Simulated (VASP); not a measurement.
# AgO (I-4m2) in VASP: single point with r2SCAN

Aim: the single point of AgO with r2SCAN.

Everything below comes from runs of VASP 6.6.1. Logs are shortened: lines on timing, memory, paths and dates and some standing lists are left out, and cuts for length are marked.

### Step 1. The cell of the first run

Symmetry: I-4m2, No. 119, tetragonal system. The conventional cell has a = 3.405 Å, b = 3.405 Å, c = 5.057 Å, α = 90.00°, β = 90.00°, γ = 90.00°. Within 2.8 Å of Ag (site symmetry -4m2) lie 4 O at 2.12 Å. Within 2.8 Å of O (site symmetry -4m2) lie 4 Ag at 2.12 Å.

### Step 2. Single point, r2SCAN (strain +0.000 along x and y, +0.050 along z)

Input file POSCAR:

```
AgO
1.0
    0.0000000000      2.4080000000      2.5284000000
    2.4080000000      0.0000000000      2.5284000000
    2.4080000000      2.4080000000      0.0000000000
Ag O
1 1
Direct
    0.0000000000      0.0000000000      0.0000000000
    0.7500000000      0.7500000000      0.7500000000
```

Input file INCAR.step1:

```
SYSTEM = AgO
PREC = Accurate
ENCUT = 660
ISMEAR = 0
SIGMA = 0.15
LREAL = .FALSE.
LASPH = .TRUE.
NELM = 120
NBANDS = 16
GGA = PE
ALGO = Normal
EDIFF = 1E-5
LWAVE = .TRUE.
LCHARG = .FALSE.
GGA_COMPAT = .FALSE.
```

Input file INCAR.step2:

```
SYSTEM = AgO
PREC = Accurate
ENCUT = 660
EDIFF = 1E-6
ISMEAR = 0
SIGMA = 0.15
LREAL = .FALSE.
LASPH = .TRUE.
NELM = 120
ALGO = Normal
ISIF = 2
LWAVE = .FALSE.
LCHARG = .FALSE.
METAGGA = R2SCAN
LMIXTAU = .TRUE.
NBANDS = 16
ISTART = 1
GGA_COMPAT = .FALSE.
```

Input file KPOINTS:

```
regular mesh
0
G
  18 18 18
  0 0 0
```

Potentials or basis: VASP PAW PBE potentials, release 64 (Ag, O).

On the command line:

```sh
cat potpaw_PBE.64/Ag/POTCAR potpaw_PBE.64/O/POTCAR > POTCAR
cp INCAR.step1 INCAR
mpirun -np 1 vasp_std > vasp.out
cp INCAR.step2 INCAR
mpirun -np 1 vasp_std > vasp.out
```

OUTCAR:

```text
SYSTEM = AgO
   PREC = Accurate
   ENCUT = 660
   EDIFF = 1E-6
   ISMEAR = 0
   LREAL = .FALSE.
   LASPH = .TRUE.
   NELM = 120
   ISIF = 2
   METAGGA = R2SCAN
   ISTART = 1

 ion  position               nearest neighbor table
   1  0.000  0.000  0.000-   2 2.12   2 2.12   2 2.12   2 2.12
   2  0.750  0.750  0.750-   1 2.12   1 2.12   1 2.12   1 2.12

  LATTYP: Found a body centered tetragonal cell.
 ALAT       =     3.4054262582
 C/A-ratio  =     1.4849242405

  Lattice vectors:

 A1 = (  -2.4080000000,   0.0000000000,   2.5284000000)
 A2 = (   2.4080000000,   0.0000000000,   2.5284000000)
 A3 = (   0.0000000000,   2.4080000000,  -2.5284000000)

Analysis of symmetry for initial positions (statically):
=====================================================================
 Subroutine PRICEL returns:
 Original cell was already a primitive cell.

 Routine SETGRP: Setting up the symmetry group for a
 body centered tetragonal supercell.

 Subroutine GETGRP returns: Found  8 space group operations
 (whereof  8 operations were pure point group operations)
 out of a pool of 16 trial point group operations.

The static configuration has the point symmetry D_2d.

Analysis of symmetry for dynamics (positions and initial velocities):
=====================================================================
 Subroutine PRICEL returns:
 Original cell was already a primitive cell.

 Routine SETGRP: Setting up the symmetry group for a
 body centered tetragonal supercell.

 Subroutine GETGRP returns: Found  8 space group operations
 (whereof  8 operations were pure point group operations)
 out of a pool of 16 trial point group operations.

The dynamic configuration has the point symmetry D_2d.

 Subroutine INISYM returns: Found  8 space group operations
 (whereof  8 operations are pure point group operations),
 and found     1 'primitive' translations

----------------------------------------------------------------------------------------

                                     Primitive cell

  volume of cell :      29.3217

  direct lattice vectors                    reciprocal lattice vectors
     0.000000000  2.408000000  2.528400000    -0.207641196  0.207641196  0.197753520
     2.408000000  0.000000000  2.528400000     0.207641196 -0.207641196  0.197753520
     2.408000000  2.408000000  0.000000000     0.207641196  0.207641196 -0.197753520

  length of vectors
     3.491600000  3.491600000  3.405426258     0.354028512  0.354028512  0.354028512

  position of ions in fractional coordinates (direct lattice)
     0.000000000  0.000000000  0.000000000
     0.750000000  0.750000000  0.750000000

  ion indices of the primitive-cell ions
   primitive index   ion index
                 1           1
                 2           2

----------------------------------------------------------------------------------------

 KPOINTS: regular mesh

Automatic generation of k-mesh.
 Grid dimensions read from file:
 generate k-points for:   18   18   18

 Generating k-lattice:

  Cartesian coordinates                     Fractional coordinates (reciprocal lattice)
    -0.011535622  0.011535622  0.010986307     0.055555556 -0.000000000  0.000000000
     0.011535622 -0.011535622  0.010986307    -0.000000000  0.055555556  0.000000000
     0.011535622  0.011535622 -0.010986307     0.000000000  0.000000000  0.055555556

  Length of vectors
     0.019668251  0.019668251  0.019668251

  Shift w.r.t. Gamma in fractional coordinates (k-lattice)
     0.000000000  0.000000000  0.000000000

 Subroutine IBZKPT returns following result:
 ===========================================

 Found    480 irreducible k-points:

 Following reciprocal coordinates:
            Coordinates               Weight
  0.000000  0.000000  0.000000      1.000000
  0.055556  0.000000  0.000000      8.000000
  0.111111  0.000000  0.000000      8.000000
  0.166667  0.000000  0.000000      8.000000
  0.222222  0.000000  0.000000      8.000000
  0.277778  0.000000  0.000000      8.000000
[... 16 lines left out ...]
 -0.277778  0.055556  0.000000      8.000000
 -0.222222  0.055556  0.000000      8.000000
 [... further k-points ...]
   k-points           NKPTS =    480   k-points in BZ     NKDIM =    480   number of bands    NBANDS=     16
   number of dos      NEDOS =    301   number of ions     NIONS =      2
   total plane-waves  NPLWV =  27000
   dimension x,y,z NGX =    30 NGY =   30 NGZ =   30
   dimension x,y,z NGXF=    60 NGYF=   60 NGZF=   60
   ions per type =               1   1
   NGX,Y,Z   is equivalent  to a cutoff of  14.28, 14.28, 14.65 a.u.
   NGXF,Y,Z  is equivalent  to a cutoff of  28.57, 28.57, 29.29 a.u.
 SYSTEM =  AgO
   PREC   = accura    normal or accurate (medium, high low for compatibility)
   ISTART =      1    job   : 0-new  1-cont  2-samecut
   ICHARG =      0    charge: 1-file 2-atom 10-const
   ISPIN  =      1    spin polarized calculation?
   LNONCOLLINEAR =      F non collinear calculations
   LSORBIT =      F    spin-orbit coupling
   LASPH  =      T    aspherical Exc in radial PAW
   ENCUT  =  660.0 eV  48.51 Ry    6.96 a.u.   7.31  7.31  7.13*2*pi/ulx,y,z
   NELM   =    120;   NELMIN=  2; NELMDL=  0     # of ELM steps
   EDIFF  = 0.1E-05   stopping-criterion for ELM
   LREAL  =      F    real-space projection
   EDIFFG = 0.1E-04   stopping-criterion for IOM
   NSW    =      0    number of steps for IOM
   IBRION =     -1    ionic relax: 0-MD 1-quasi-New 2-CG
   NFREE  =      0    steps in history (QN), initial steepest desc. (CG)
   ISIF   =      2    stress and relaxation
   ISYM   =      2    0-nonsym 1-usesym 2-fastsym
   POTIM  = 0.5000    time-step for ionic-motion
   TEBEG  =    0.0;   TEEND  =   0.0 temperature during run
   PSTRESS=    0.0 pullay stress
   NELECT =      17.0000    total number of electrons
   NUPDOWN=      -1.0000    fix difference up-down
   EMIN   =  10.00;   EMAX   =-10.00  energy-range for DOS
   EFERMI =   0.00;   METHOD = LEGACY
   ISMEAR =     0;   SIGMA  =   0.15  broadening in eV -4-tet -1-fermi 0-gaus
   EFERMI_NEDOS =   21; number of points for ismear=-14 and -15
   IALGO  =     38    algorithm
   IMIX   =      4    mixing-type and parameters
     AMIX     =   0.40;   BMIX     =  1.00
     AMIX_MAG =   1.60;   BMIX_MAG =  1.00
  volume/ion in A,a.u.               =      14.66        98.94
  Fermi-wavevector in a.u.,A,eV,Ry     =   1.365091  2.579648 25.354090  1.863473
  Thomas-Fermi vector in A             =   2.491350
   LORBIT       =      0    0 simple, 1 ext, 2 COOP (PROOUT), +10 PAW based schemes
   METAGGA = R2SCAN    functional components
   LHFCALC =     F    Hartree Fock is set to
   AEXX    =    0.0000 exact exchange contribution
   IVDW    =     0    specifies the selected vdW correction
   LEPSILON=     F    determine dielectric tensor
   LRPA    =     F    only Hartree local field effects (RPA)
 non-spin polarized calculation
 Gauss-broadening in eV      SIGMA  =   0.15
  energy-cutoff  :      660.00
  volume of cell :       29.32
 maximum number of plane-waves:      1146
 NGX is ok and might be reduce to    30

 number of electron      17.0000000 magnetization

 Free energy of the ion-electron system (eV)
  ---------------------------------------------------
  ext. energy  EPLUGINS =         0.00000000
  ---------------------------------------------------
  free energy    TOTEN  =       -26.94648772 eV

  energy without entropy =      -26.92174774  energy(sigma->0) =      -26.93411773

 E-fermi :   4.0665     XC(G=0): -11.4028

 val. band max:        4.0631018313   @ k =   0.5000   0.1667   0.1111
 cond. band min:       4.0675903578   @ k =  -0.3333   0.0556   0.1667
 fundamental gap:      0.0044885265
 Fermi energy:         4.0665411444

 k-point     1 :       0.0000    0.0000    0.0000
  band No.  band energies     occupation
      1     -15.0808      2.00000
      2      -1.8243      2.00000
      3      -1.7401      2.00000
      4      -1.7401      2.00000
      5       0.7749      2.00000
      6       0.9193      2.00000
[... 8 lines left out ...]
     15      23.5012      0.00000
     16      24.5036      0.00000

 k-point     2 :       0.0556    0.0000    0.0000
  band No.  band energies     occupation
      1     -15.0715      2.00000
      2      -1.8184      2.00000
      3      -1.7388      2.00000
      4      -1.7245      2.00000
      5       0.7727      2.00000
      6       0.9136      2.00000
[... 8 lines left out ...]
     15      23.6929      0.00000
     16      24.3718      0.00000

 k-point     3 :       0.1111    0.0000    0.0000
  band No.  band energies     occupation
      1     -15.0450      2.00000
      2      -1.8100      2.00000
      3      -1.7195      2.00000
      4      -1.6800      2.00000
      5       0.7693      2.00000
      6       0.8992      2.00000
[... 8 lines left out ...]
     15      23.5772      0.00000
     16      24.0773      0.00000

 k-point     4 :       0.1667    0.0000    0.0000
  band No.  band energies     occupation
      1     -15.0046      2.00000
      2      -1.7969      2.00000
      3      -1.6703      2.00000
      4      -1.6130      2.00000
      5       0.7724      2.00000
      6       0.8836      2.00000
[... 8 lines left out ...]
     15      23.3849      0.00000
     16      23.8024      0.00000
[... 324 lines left out ...]
 k-point    22 :      -0.3333    0.0556    0.0000
  band No.  band energies     occupation
      1     -14.8357      2.00000
      2      -1.5144      2.00000
      3      -1.3705      2.00000
      4      -1.3602      2.00000
      5       0.8815      2.00000
      6       0.9965      2.00000
[... 8 lines left out ...]
     15      23.8821      0.00000
     16      24.4761      0.00000

 k-point    23 :      -0.2778    0.0556    0.0000
  band No.  band energies     occupation
      1     -14.8804      2.00000
      2      -1.6336      2.00000
      3      -1.4786      2.00000
      4      -1.4290      2.00000
      5       0.8416      2.00000
      6       0.9253      2.00000
[... 8 lines left out ...]
     15      23.2982      0.00000
     16      24.2000      0.00000

 k-point    24 :      -0.2222    0.0556    0.0000
  band No.  band energies     occupation
      1     -14.9308      2.00000
      2      -1.7432      2.00000
      3      -1.5509      2.00000
      4      -1.5088      2.00000
      5       0.8268      2.00000
      6       0.8662      2.00000
[... 8 lines left out ...]
     15      22.9773      0.00000
     16      24.0166      0.00000

 [... further k-points ...]
[... 5 lines left out ...]
  --------------------------------------------------------------------------------------
  -------------------------------------------------------------------------------------
  Total        1.0900370      1.0900370      1.2873844      0.0000000      0.0000000      0.0000000
  in kB       59.5611527     59.5611527     70.3444890      0.0000000      0.0000000      0.0000000
  external PRESSURE =      63.1555982 kB  Pullay stress =       0.0000000 kB

 VOLUME and BASIS-vectors are now :
 -----------------------------------------------------------------------------
  energy-cutoff  :      660.00
  volume of cell :       29.32
      direct lattice vectors                 reciprocal lattice vectors
     0.000000000  2.408000000  2.528400000    -0.207641196  0.207641196  0.197753520
     2.408000000  0.000000000  2.528400000     0.207641196 -0.207641196  0.197753520
     2.408000000  2.408000000  0.000000000     0.207641196  0.207641196 -0.197753520

 POSITION                                       TOTAL-FORCE (eV/Angst)
 -----------------------------------------------------------------------------------
      0.00000      0.00000      0.00000         0.000000      0.000000     -0.000000
      3.61200      3.61200      3.79260        -0.000000     -0.000000      0.000000
 -----------------------------------------------------------------------------------
    total drift:                               -0.000000     -0.000000      0.000001

  FREE ENERGIE OF THE ION-ELECTRON SYSTEM (eV)
  ---------------------------------------------------
  free  energy   TOTEN  =       -26.9464877192 eV

  energy  without entropy=      -26.9217477390  energy(sigma->0) =      -26.93411773
```

It took 15 min on 1 thread of Intel Xeon 8259CL, shared host; peak memory 0.43 GiB.

What came out:

```yaml
Free_energy: -26.9465 eV
Pressure: 6.3 GPa
Band_gap_on_the_k_mesh: zero (an odd number of electrons rules out a gap without spin polarisation)
```

Levels at points of the mesh, in eV from the Fermi level:
| k point | band 5 | band 6 | band 7 | band 8 | band 9 | band 10 | band 11 | band 12 | band 13 | band 14 |
| --- | --- | --- | --- | --- | --- | --- | --- | --- | --- | --- |
| (0.00, 0.00, 0.00) | -3.29 | -3.15 | 0.67 | 0.76 | 0.90 | 0.90 | 14.70 | 14.72 | 14.72 | 19.00 |
| (0.50, 0.00, 0.00) | -3.05 | -3.03 | -2.78 | -0.07 | -0.02 | 5.93 | 7.37 | 14.15 | 14.90 | 16.61 |
| (0.50, 0.50, 0.00) | -3.43 | -2.88 | -2.00 | -1.39 | -1.39 | 6.47 | 8.99 | 12.30 | 14.46 | 14.46 |
| (0.50, 0.00, 0.50) | -3.27 | -2.91 | -1.73 | -1.52 | -1.26 | 6.48 | 9.78 | 11.70 | 13.65 | 14.34 |

Caveat: the cell differs from its parent crystal (strain +0.000 along x and y, +0.050 along z); the cell stands under pressure; the PAW data sets were made with another functional, which shifts forces and pressure a little; an odd number of electrons without spin polarisation forces a metal; a magnetic or distorted state may lie lower.
